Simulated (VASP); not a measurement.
Write the native input for VASP 6.6.1 that does the following.

```
Task                   : single point
Functional             : PBE
Potentials or basis    : VASP PAW PBE potentials, release 64 (Zr_sv, O)
Cutoff                 : 600 eV
k mesh                 : 8 × 8 × 8
Occupations            : gaussian, width 0.05 eV
Spin                   : no spin polarisation
Dipole correction      : no
Further INCAR settings : ALGO = Normal; EDIFF = 1e-06; NBANDS = 19
```

The structure of ZrO2 lies in POSCAR:

```
ZrO2
1.0
    0.0000000000      2.5678802665      2.7822982687
    2.5678802665      0.0000000000      2.7822982687
    2.5678802665      2.5678802665      0.0000000000
Zr O
1 2
Direct
    0.0000000000      0.0000000000      0.0000000000
    0.2500000000      0.2500000000      0.2500000000
    0.7500000000      0.7500000000      0.7500000000
```

This cell differs from its parent crystal: volume 12.231 Å^3 an atom, c/a of the conventional cell 1.0835.

The input as run:

INCAR

```
SYSTEM = ZrO2
ALGO = Normal
EDIFF = 1E-6
ENCUT = 600
GGA = PE
GGA_COMPAT = .False.
ISIF = 2
ISMEAR = 0
LASPH = .True.
LCHARG = .False.
LREAL = .False.
LWAVE = .False.
NBANDS = 19
NELM = 120
PREC = Accurate
SIGMA = 0.05
```

KPOINTS

```
k-points
0
Gamma
  8 8 8
  0 0 0
```

Potentials or basis: VASP PAW PBE potentials, release 64 (Zr_sv, O).

Command:

```console
$ cat potpaw_PBE.64/Zr_sv/POTCAR potpaw_PBE.64/O/POTCAR > POTCAR
$ mpirun -np 1 vasp_std > vasp.out
```

Results of the run:

The pressure is -17.6 GPa. The band gap on the k mesh is 2.29 eV, indirect (least direct gap 2.75 eV).

Run time: 81 s on 1 thread of Intel(R) Xeon(R) Platinum 8488C (Sapphire Rapids) (shared host), peak memory 0.2 GiB.
